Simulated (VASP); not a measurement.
A run of VASP 6.6.1 is set up as follows.

The input INCAR:

```
ALGO = Normal
EDIFF = 1E-6
ENCUT = 600
GGA = CA
GGA_COMPAT = False
ISIF = 2
ISMEAR = -1
LASPH = True
LCHARG = True
LELF = True
LREAL = False
LVHAR = True
LWAVE = False
NBANDS = 24
NELM = 120
PREC = Accurate
SIGMA = 0.01
```

The input KPOINTS:

```
k-points
0
Gamma
  4 4 4
```

Contents of POSCAR:

```
CaZrN2
1.0
    5.9242110000      0.0000000000      0.0000000000
    4.9971848454      3.1818893120      0.0000000000
    4.9971848454      1.4559026405      2.8292697106
Ca Zr N
1 1 2
Direct
    0.0000000000      0.0000000000      0.0000000000
    0.5000000000      0.5000000000      0.5000000000
    0.2381220000      0.2381220000      0.2381220000
    0.7618780000      0.7618780000      0.7618780000
```

Potentials or basis: VASP PAW LDA potentials, release 64 (Ca_sv, Zr_sv, N).

Run with:

```sh
$ cat potpaw_LDA.64/Ca_sv/POTCAR potpaw_LDA.64/Zr_sv/POTCAR potpaw_LDA.64/N/POTCAR > POTCAR
$ mpirun -np 1 vasp_std > vasp.out
```

(1) What does it give for the band gap on the k mesh?

(2) Predict the largest force.

(3) What does it give for the pressure?

Answers

(1) 0.33 eV (least direct gap 0.96 eV).

(2) 0.131 eV/Å.

(3) -7.8 GPa.

Caveat: the k points lie up to 0.56 Å⁻¹ apart; semilocal functionals underestimate gaps, and a narrow one can read as zero.

Run time: the LDA single point behind this (4 atoms in its input) took 86 s on one MPI rank of Intel Xeon 8481C. The host was shared with other jobs, which can slow a run.
